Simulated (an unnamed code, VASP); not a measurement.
# Two plane-wave programs on KCd2P2

```
CELL_PARAMETERS angstrom
0.00000 3.64767 5.21103
3.26237 0.00000 5.21103
3.26237 3.64767 0.00000
ATOMIC_POSITIONS crystal
K 0.00000 0.00000 0.00000
Cd 0.35895 0.35895 0.64105
Cd 0.64105 0.64105 0.35895
P 0.75000 0.75000 0.75000
P 0.25000 0.25000 0.25000
```

Change from the starting cell: species swapped into the SrFe2As2 type (Fmmm, No. 69).

Alike in both runs: functional PBE; k mesh 10 × 10 × 10; occupations gaussian, width 0.1 eV; no spin polarisation.

The unnamed code relaxed the structure, and its values are those at the end. VASP's run is a single point on that final structure, the one shown.

```csv
,VASP,unnamed code
version,VASP 6.6.1,unnamed code
potentials or method,"VASP PAW PBE potentials, release 64 (K_sv, Cd, P)","scalar-relativistic, plane waves, PAW"
plane-wave cutoff (eV),500,420
valence electrons in the cell,43,59
```

The unnamed code gave:

- gap on the k mesh at the Fermi level (eV): none
- pressure (GPa): 0.0
- rms of the force components (eV/Å): 0.000

**Question.** Estimate VASP's values.

**Answer.** gap on the k mesh at the Fermi level (eV): none; pressure (GPa): 0.2; rms of the force components (eV/Å): 0.008.

A gap of «none» marks a metal or a gap that the smearing closes. With one functional, cell and mesh, what is left measures potentials, basis and numerics. VASP's potentials hold 43 valence electrons a cell and the unnamed code's 59, so a difference there can come from the potentials and not from the codes.

How long it took:

|  | unnamed code | VASP |
| --- | --- | --- |
| wall time | 167 s | not given |
| run on | 1 thread | 1 core |
| processor | Intel Xeon 6975P-C (Granite Rapids) | virtual AMD Turin |
| launch command | `dft run input.yaml --threads 1 --pin off --max-ram 2560MiB --backend cpu --events-out ev --progress --plain --runs-dir out` | `mpirun -np 1 vasp_std > vasp.out` |

Each time is that of a single run on a shared host, so it is rough. The unnamed code's time covers its whole relaxation, of 8 steps. The unnamed code was a development build. These times show the scale of the cost.
